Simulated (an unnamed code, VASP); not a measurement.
# Two plane-wave programs on Si

```
CELL_PARAMETERS angstrom
3.87060 0.00000 0.00000
-1.93530 3.35203 0.00000
0.00000 0.00000 6.35447
ATOMIC_POSITIONS crystal
Si 0.33333 0.66667 0.99951
Si 0.66667 0.33333 0.49951
Si 0.33333 0.66667 0.37449
Si 0.66667 0.33333 0.87449
```

Change from the starting cell: strained cell.

Alike in both runs: functional PBE; k mesh 9 × 9 × 6; occupations gaussian, width 0.02 eV; no spin polarisation.

The unnamed code relaxed the structure, and its values are those at the end. VASP's run is a single point on that final structure, the one shown.

|  | VASP | unnamed code |
| --- | --- | --- |
| version | VASP 6.6.1 | unnamed code |
| potentials or method | VASP PAW PBE potentials, release 64 (Si) | scalar-relativistic, plane waves, PAW |
| plane-wave cutoff (eV) | 520 | 420 |
| valence electrons in the cell | 16 | 16 |

The unnamed code gave:

- gap on the k mesh at the Fermi level (eV): 0.49
- least direct gap on the mesh (eV): 0.90
- pressure (GPa): -0.7

Q: Estimate VASP's values.

A: gap on the k mesh at the Fermi level (eV): 0.49; least direct gap on the mesh (eV): 0.91; pressure (GPa): -0.8.

The unnamed code's warnings: stress scf threshold loose.

How long it took:

|  | unnamed code | VASP |
| --- | --- | --- |
| wall time | 1.3 s | not given |
| run on | 4 threads | 1 core |
| processor | Intel Xeon Platinum 8488C (Sapphire Rapids) | Intel Xeon 8259CL |
| launch command | `dft run input.yaml --threads 4 --pin off --max-ram 10240MiB --backend cpu --events-out ev --progress --plain --runs-dir out` | `mpirun -np 1 vasp_std > vasp.out` |

Each run was timed once on a host shared with other jobs, which can slow it. The unnamed code's time covers its whole relaxation, of 2 steps. The unnamed code was a development build. These times show the scale of the cost.
